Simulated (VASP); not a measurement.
Here is a VASP 6.6.1 calculation.

File POSCAR:

```
GeH
1.0
    4.0118177241      0.0000000000      0.0000000000
   -2.0059088620      3.4743360644      0.0000000000
    0.0000000000      0.0000000000     31.3716000000
Ge H
2 2
Direct
    0.3333333333      0.6666666667      0.3304570051
    0.6666666667      0.3333333333      0.3070622799
    0.3333333333      0.6666666667      0.3793750037
    0.6666666667      0.3333333333      0.2581442813
```

INCAR.step1

```
PREC = Accurate ; ENCUT = 450
ISMEAR = 0 ; SIGMA = 0.01
LREAL = F ; LASPH = T
NELM = 120 ; LDIPOL = T
IDIPOL = 3 ; DIPOL = 0.5 0.5 0.319
NBANDS = 23 ; GGA = PE
ALGO = Normal ; EDIFF = 1E-5
LWAVE = T ; LCHARG = F
GGA_COMPAT = F ; NELMDL = -8
```

Contents of INCAR.step2:

```
PREC = Accurate ; ENCUT = 450
EDIFF = 1E-6 ; ISMEAR = 0
SIGMA = 0.01 ; LREAL = F
LASPH = T ; NELM = 120
ALGO = Normal ; ISIF = 2
LWAVE = F ; LCHARG = F
LDIPOL = T ; IDIPOL = 3
DIPOL = 0.5 0.5 0.319 ; METAGGA = R2SCAN
LMIXTAU = T ; NBANDS = 23
ISTART = 1 ; GGA_COMPAT = F
```

KPOINTS

```
Automatic mesh
0
Gamma
  6 6 1
```

Potentials or basis: VASP PAW PBE potentials, release 64 (Ge_d, H).

Launch:

```sh
$ cat potpaw_PBE.64/Ge_d/POTCAR potpaw_PBE.64/H/POTCAR > POTCAR
$ cp INCAR.step1 INCAR
$ mpirun -np 1 vasp_std > vasp.out
$ cp INCAR.step2 INCAR
$ mpirun -np 1 vasp_std > vasp.out
```

**Question.** Estimate the largest force.

**Answer.** 0.032 eV/Å.

**Question.** Predict the band gap on the k mesh.

**Answer.** 1.52 eV.

Forces on the atoms (eV/Å):
```
Ge   0.000  0.000 -0.023
Ge   0.000  0.000  0.023
H    0.000  0.000  0.032
H    0.000  0.000 -0.032
```

Caveat: the PAW data sets were made with another functional, which shifts forces and pressure a little.

The r2SCAN single point behind this (4 atoms in its input) took 7.7 min on one MPI rank of Intel Xeon 8481C. The host was shared with other jobs, which can slow a run.
